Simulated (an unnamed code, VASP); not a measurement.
# Two plane-wave programs on CoBi

Contents of INCAR:

```
PREC = Accurate
ENCUT = 520
EDIFF = 1E-8
ISMEAR = -1
SIGMA = 0.05
LREAL = False
LASPH = True
NELM = 150
ALGO = Normal
ISIF = 2
LWAVE = False
LCHARG = False
ISPIN = 2
MAGMOM = 2 0
LORBIT = 11
LMAXMIX = 4
GGA = PE
IVDW = 12
LEFG = True
NBANDS = 23
```

The input KPOINTS:

```
regular mesh
0
Gamma
  13 13 13
```

POSCAR

```
CoBi
1.0
    0.0000000000      2.7226517207      2.7226517207
    2.7226517207      0.0000000000      2.7226517207
    2.7226517207      2.7226517207      0.0000000000
Co Bi
1 1
Direct
    0.0000000000      0.0000000000      0.0000000000
    0.5000000000      0.5000000000      0.5000000000
```

Input for the unnamed code:

```yaml
crystal:
  lattice:
    - [0.0, 2.7226517207, 2.7226517207]
    - [2.7226517207, 0.0, 2.7226517207]
    - [2.7226517207, 2.7226517207, 0.0]
  atoms:
    - { symbol: Co, position: [0.0, 0.0, 0.0], spin: 2.0 }
    - { symbol: Bi, position: [0.5, 0.5, 0.5] }
magnetization:
  spin_polarized: true
kpoints:
  mp_grid: { grid: [13, 13, 13] }
scf:
  occupations: { method: fermi_dirac, width: 0.05 }
hamiltonian:
  xc: pbe
  pseudopotentials: { kind: paw }
  dispersion: d3bj
output:
  forces: true
  stress: true
  eigenvalues: true
  efg: { contact_densities: true }
  write_density: true
  write_potential: true
  elf: true
  volumetric_format: npy
```

Alike in both runs: task electric field gradients; functional PBE; dispersion D3(BJ); k mesh 13 × 13 × 13; occupations fermi-dirac, width 0.05 eV; collinear spin.

|  | VASP | unnamed code |
| --- | --- | --- |
| version | VASP 6.6.1 | unnamed code |
| potentials or method | VASP PAW PBE potentials, release 64 (Co, Bi_d) | PAW with the unnamed code's default frozen-core files, scalar-relativistic |
| plane-wave cutoff (eV) | 520 | 420 |
| valence electrons in the cell | 24 | 32 |

The unnamed code gave:

* gap on the k mesh at the Fermi level (eV): none
* pressure (GPa): -5.6
* net moment per atom (μB): 0.31
* size of the moment on the site where the two differ most (μB): 0.02

Q: What did VASP give for the same quantities?

A: gap on the k mesh at the Fermi level (eV): none; pressure (GPa): -5.7; net moment per atom (μB): 0.30; size of the moment on the site where the two differ most (μB): 0.04.

Site moments also hang on the region over which each program counts them. A gap of «none» marks a metal or a gap that the smearing closes. VASP's potentials hold 24 valence electrons a cell and the unnamed code's 32, so a difference there can come from the potentials and not from the codes.

Neither program's run includes spin-orbit coupling.

Time and hardware:

|  | unnamed code | VASP |
| --- | --- | --- |
| wall time | 7.6 s | not given |
| run on | 1 thread | 1 core |
| processor | not recorded | Intel Xeon Platinum 8488C (Sapphire Rapids) |
| launch command | `dft run input.yaml --threads 1 --pin off --max-ram 3072MiB --backend cpu --events-out ev --progress --plain --runs-dir out` | `mpirun -np 1 vasp_std > vasp.out` |

Each time is that of a single run on a host shared with other jobs, which can slow it. A time includes anything else that the run computed. The unnamed code was a development build. These times show the scale of the cost.
